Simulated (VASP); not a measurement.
Input of a VASP 6.6.1 run:

File INCAR:

```
SYSTEM = Be
PREC     = Accurate       ! precision mode
ENCUT    = 520            ! plane-wave cutoff, eV
EDIFF    = 1E-7           ! SCF threshold, eV
ISMEAR   = -1             ! smearing method
SIGMA    = 0.08           ! smearing width, eV
LREAL    = .False.        ! projectors in reciprocal space
LASPH    = .True.         ! aspherical terms in the spheres
NELM     = 100            ! most SCF steps
ALGO     = Normal         ! electronic algorithm
ISIF     = 2              ! what is computed and relaxed
LWAVE    = .False.        ! write WAVECAR
LCHARG   = .False.        ! write CHGCAR
GGA      = PE             ! functional
NBANDS   = 7              ! bands
```

File KPOINTS:

```
regular mesh
0
Gamma
  20 20 20
  0 0 0
```

Contents of POSCAR:

```
Be
1.0
    0.0000000000      1.5482849045      1.6421048677
    1.5482849045      0.0000000000      1.6421048677
    1.5482849045      1.5482849045      0.0000000000
Be
1
Direct
    0.0000000000      0.0000000000      0.0000000000
```

Potentials or basis: VASP PAW PBE potentials, release 64 (Be).

Command:

```sh
$ cat potpaw_PBE.64/Be/POTCAR > POTCAR
$ mpirun -np 1 vasp_std > vasp.out
```

Question: Predict the band gap on the k mesh.

Answer: Zero (band 1 reaches 8.66 eV, above the bottom of band 2 at 6.81 eV).

Question: Predict the pressure.

Answer: 0.4 GPa.

Stress tensor (GPa, compression positive):
```
 3.86  0.00  0.00
 0.00  3.86  0.00
 0.00  0.00 -6.58
```

Run time: the PBE single point behind this took 18 s on one MPI rank of Intel Xeon Platinum 8488C (Sapphire Rapids). The host was shared, so the time is rough.
